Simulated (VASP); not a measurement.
Runs of VASP 6.6.1 on Al. The structure is that of space group P-3m1 (No. 164), or close to it. The cells are those of the table. 

```tsv
level	cell	cutoff (eV)	smearing	gap on the mesh (eV)	pressure (GPa)	largest force (eV/Å)
PBE+D3(BJ)	a = 2.816, b = 2.816, c = 14.797 Å, angles 90.0, 90.0, 60.0°, 6 atoms	520	gaussian 0.15 eV	none	-1.7	0.61
PBE+D3(BJ)	a = 2.816, b = 2.816, c = 14.297 Å, angles 90.0, 90.0, 60.0°, 6 atoms	500	fermi-dirac 0.15 eV	none	(a)	0.65
PBE+D3(BJ)	a = 2.816, b = 2.816, c = 19.797 Å, angles 90.0, 90.0, 60.0°, 6 atoms	500	gaussian 0.15 eV	none	-	0.14
PBE+D3(BJ)	a = 2.816, b = 2.816, c = 15.297 Å, angles 90.0, 90.0, 60.0°, 6 atoms	520	gaussian 0.15 eV	none	-1.4	0.46
PBE+D3(BJ)	a = 2.816, b = 2.816, c = 14.547 Å, angles 90.0, 90.0, 60.0°, 6 atoms	520	gaussian 0.15 eV	none	(b)	0.67
PBE+D4	a = 2.816, b = 2.816, c = 14.547 Å, angles 90.0, 90.0, 60.0°, 6 atoms	500	tetrahedron	none	-1.6	0.63
PBE+D3(BJ)	a = 2.816, b = 2.816, c = 19.797 Å, angles 90.0, 90.0, 60.0°, 6 atoms	520	gaussian 0.15 eV	none	-	0.14
```

Alike in all rows: task single point; potentials or basis VASP PAW PBE potentials, release 64 (Al); no spin polarisation; k mesh 24 × 24 × 5.

Fill in the values left out.

(a) -1.5; (b) -1.8.

Caveats: there is no dipole correction, which matters where the two faces differ (at least some runs); tetrahedron occupations give inexact forces and stress in metals (at least some runs).

A gap of «none» marks levels without a gap at the run's occupations.

Wall time of the runs with 6 atoms in the input: PBE+D3(BJ) single point (6 runs), 3.6 to 25 min each; PBE+D4 single point, 7.3 min. They ran on one MPI rank of various AMD EPYC and Intel Xeon processors. Launch command: `mpirun -np 1 vasp_std > vasp.out`. The times give a sense of scale, and aren't a controlled comparison. The hosts were shared with other jobs.
